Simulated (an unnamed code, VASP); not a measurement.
## Two plane-wave programs on Be3S5

Contents of INCAR:

```
  PREC = Accurate
  ENCUT = 600
  EDIFF = 1E-6
  ISMEAR = 0
  SIGMA = 0.2
  LREAL = False
  LASPH = True
  NELM = 80
  ALGO = Normal
  ISIF = 3
  LWAVE = False
  LCHARG = False
  GGA = PE
  IBRION = 2
  NSW = 36
  EDIFFG = -0.08
```

The input KPOINTS:

```
Automatic mesh
0
Gamma
  4 4 4
```

Contents of POSCAR:

```
Be3S5
1.0
    2.9376532200      1.6960548800      4.4780967000
   -2.9376532200      1.6960548800      4.4780967000
    0.0000000000     -3.3921097600      4.4780967000
Be S
3 5
Direct
    0.5000000000      0.5000000000      0.0000000000
    0.0000000000      0.5000000000      0.5000000000
    0.5000000000      0.0000000000      0.5000000000
    0.0000000000      0.0000000000      0.5000000000
    0.5000000000      0.0000000000      0.0000000000
    0.0000000000      0.5000000000      0.0000000000
    0.5000000000      0.5000000000      0.5000000000
    0.0000000000      0.0000000000      0.0000000000
```

Input for the unnamed code:

```yaml
crystal:
  lattice:
    - [2.93765322, 1.69605488, 4.4780967]
    - [-2.93765322, 1.69605488, 4.4780967]
    - [0.0, -3.39210976, 4.4780967]
  atoms:
    - { symbol: Be, position: [0.5, 0.5, 0.0] }
    - { symbol: Be, position: [0.0, 0.5, 0.5] }
    - { symbol: Be, position: [0.5, 0.0, 0.5] }
    - { symbol: S, position: [0.0, 0.0, 0.5] }
    - { symbol: S, position: [0.5, 0.0, 0.0] }
    - { symbol: S, position: [0.0, 0.5, 0.0] }
    - { symbol: S, position: [0.5, 0.5, 0.5] }
    - { symbol: S, position: [0.0, 0.0, 0.0] }
basis:
  ecutwfc: 420
kpoints:
  mp_grid: { grid: [4, 4, 4] }
hamiltonian:
  xc: pbe
scf:
  occupations: { method: gaussian, width: 0.2 }
  lower_state_search: "off"
output:
  forces: true
  stress: true
  eigenvalues: true
relax:
  adjacent_minimum: "off"
  f_tol: 0.08
  max_steps: 16
  cell: { stress_tol: 0.8 }
```

Alike in both runs: task relaxation of cell and atoms; functional PBE; k mesh 4 × 4 × 4; occupations gaussian, width 0.2 eV; no spin polarisation.

|  | VASP | unnamed code |
| --- | --- | --- |
| version | VASP 6.6.1 | unnamed code |
| potentials or method | VASP PAW PBE potentials, release 64 (Be, S), cutoff 600 eV | scalar-relativistic, plane waves, PAW |
| valence electrons in the cell | 36 | 36 |

VASP gave:

| Quantity | Value |
| --- | --- |
| gap on the k mesh at the Fermi level, each at its own relaxed structure (eV) | none |
| relaxed volume (Å³/atom) | 13.66 |
| relaxed cell length with the largest relative difference (Å) | 4.780 |

Question: What did the unnamed code give for the same quantities?

Answer: gap on the k mesh at the Fermi level, each at its own relaxed structure (eV): none; relaxed volume (Å³/atom): 13.61; relaxed cell length with the largest relative difference (Å): 4.775.

A gap of «none» marks a metal or a gap that the smearing closes.

Noted on VASP's run: the volume moved by over 15 %.

Run times:

- unnamed code: 99 s of wall time on 1 thread of an Intel Xeon at 2.5 GHz (Skylake/Cascade Lake), started by `dft run input.yaml --threads 1 --pin off --max-ram 2560MiB --backend cpu --events-out ev --progress --plain --runs-dir out`.

Each run was timed once on a shared host, so it is rough. The unnamed code's time covers its whole relaxation, of 12 steps. The unnamed code was a development build. These times show the scale of the cost.
